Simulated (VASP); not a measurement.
Wanted: the native input for a VASP 6.6.1 run.

* Task: single point
* Functional: PBE
* Potentials or basis: VASP PAW PBE potentials, release 64 (Mg, O)
* Cutoff: 520 eV
* k mesh: 4 × 4 × 1
* Occupations: gaussian, width 0.01 eV
* Spin: no spin polarisation
* Dipole correction: no
* Further INCAR settings: ALGO = Normal; EDIFF = 1e-06; NBANDS = 21; NELMDL = -8

The structure of MgO lies in POSCAR:

```
MgO
1.0
    2.9780000000      0.0000000000      0.0000000000
    0.0000000000      2.9780000000      0.0000000000
    0.0000000000      0.0000000000     18.0000000000
Mg O
3 3
Direct
    0.0000000000      0.0000000000      0.3830000000
    0.5000000000      0.5000000000      0.5000000000
    0.0000000000      0.0000000000      0.6170000000
    0.5000000000      0.5000000000      0.3830000000
    0.0000000000      0.0000000000      0.5000000000
    0.5000000000      0.5000000000      0.6170000000
```

One way to write it, as run:

INCAR

```
PREC = Accurate ; ENCUT = 520
EDIFF = 1E-6 ; ISMEAR = 0
SIGMA = 0.01 ; LREAL = F
LASPH = T ; NELM = 120
ALGO = Normal ; ISIF = 2
LWAVE = F ; LCHARG = F
GGA = PE ; NBANDS = 21
GGA_COMPAT = F ; NELMDL = -8
```

KPOINTS

```
Automatic mesh
0
Gamma
  4 4 1
```

Potentials or basis: VASP PAW PBE potentials, release 64 (Mg, O).

Command:

```bash
$ cat potpaw_PBE.64/Mg/POTCAR potpaw_PBE.64/O/POTCAR > POTCAR
$ mpirun -np 1 vasp_std > vasp.out
```

Results of the run:

```
Largest force          : 0.576 eV/Å
Band gap on the k mesh : 3.22 eV
```

Caveat: the k points lie up to 0.53 Å⁻¹ apart.

It took 29 s on 1 thread of AMD EPYC 9R45 96-Core Processor (Zen 5), on a shared host, peak memory 0.22 GiB.
